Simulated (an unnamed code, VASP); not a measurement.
**Two plane-wave programs on Sb3Pt**

```
Sb Pt
1.0
     4.52835    0.00000    0.00000
     0.00000    4.52835    0.00000
     0.00000    0.00000    4.52835
Sb Pt
3 1
Cartesian
  0.0000 2.2642 2.2642
  2.2642 0.0000 2.2642
  2.2642 2.2642 0.0000
  0.0000 0.0000 0.0000
```

Alike in both runs: functional r2SCAN; k mesh 10 × 10 × 10; occupations gaussian, width 0.1 eV; no spin polarisation.

The unnamed code relaxed the structure, and its values are those at the end. VASP's run is a single point on that final structure, the one shown.

```csv
,VASP,unnamed code
version,VASP 6.6.1,unnamed code
potentials or method,"VASP PAW PBE potentials, release 64 (Sb, Pt)","scalar-relativistic, plane waves, PAW"
plane-wave cutoff (eV),520,500
valence electrons in the cell,25,63
```

VASP gave:

```
gap on the k mesh at the Fermi level (eV) : none
pressure (GPa)                            : -0.1
```

Task: What did the unnamed code give for the same quantities?

Result: gap on the k mesh at the Fermi level (eV): none; pressure (GPa): 0.0.

VASP's potentials were made for PBE, not for r2SCAN. A gap of «none» marks a metal or a gap that the smearing closes. VASP's potentials hold 25 valence electrons a cell and the unnamed code's 63, so a difference there can come from the potentials and not from the codes.

Spin-orbit coupling is off throughout.

Run times:

- unnamed code: 154 s of wall time on 1 thread of an AMD EPYC 7R43 (Zen 3), started by `dft run input.yaml --threads 1 --pin off --max-ram 2560MiB --backend cpu --events-out ev --progress --plain --runs-dir out`.

Each time is that of a single run on a host shared with other jobs, which can slow it. The unnamed code's time covers its whole relaxation, of 5 steps. The unnamed code was a development build. These times show the scale of the cost.
